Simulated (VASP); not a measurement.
Runs of VASP 6.6.1 on Na. The structure is that of space group Im-3m (No. 229), or close to it. The cells are those of the table. 

| task | cell | gap on the mesh (eV) | pressure (GPa) |
| --- | --- | --- | --- |
| single point | a = 2.947 Å, angles 109.5°, 1 atom | none | 14.8 |
| single point | a = 3.610 Å, angles 109.5°, 1 atom | none | (a) |
| single point | a = 3.056 Å, angles 109.5°, 1 atom | none | 9.9 |
| relaxation of cell and atoms | relaxed to 10 GPa from a = 3.610 Å, angles 109.5°, 1 atom | none | 10.0 |

Alike in all rows: level PBEsol; potentials or basis VASP PAW PBE potentials, release 64 (Na_pv); no spin polarisation; k mesh 18 × 18 × 18; cutoff (eV) 500; smearing fermi-dirac 0.05 eV.

Problem. Fill in the values left out.

Solution. (a) 0.0.

Caveats: the PAW data sets were made with another functional, which shifts forces and pressure a little; the cell stands under pressure (at least some runs); the cell is relaxed towards a set pressure, so the run minimises the enthalpy, not the energy (at least some runs).

A gap of «none» marks levels without a gap at the run's occupations.

Wall time of the runs: PBEsol single point (3 runs), 14 to 16 s each; PBEsol cell relaxation, 4.5 min. They ran on one MPI rank of Intel Xeon (Emerald Rapids) or Intel Xeon 8481C. Launch command: `mpirun -np 1 vasp_std > vasp.out`. The times give a sense of scale, and aren't a controlled comparison. The hosts were shared with other jobs.
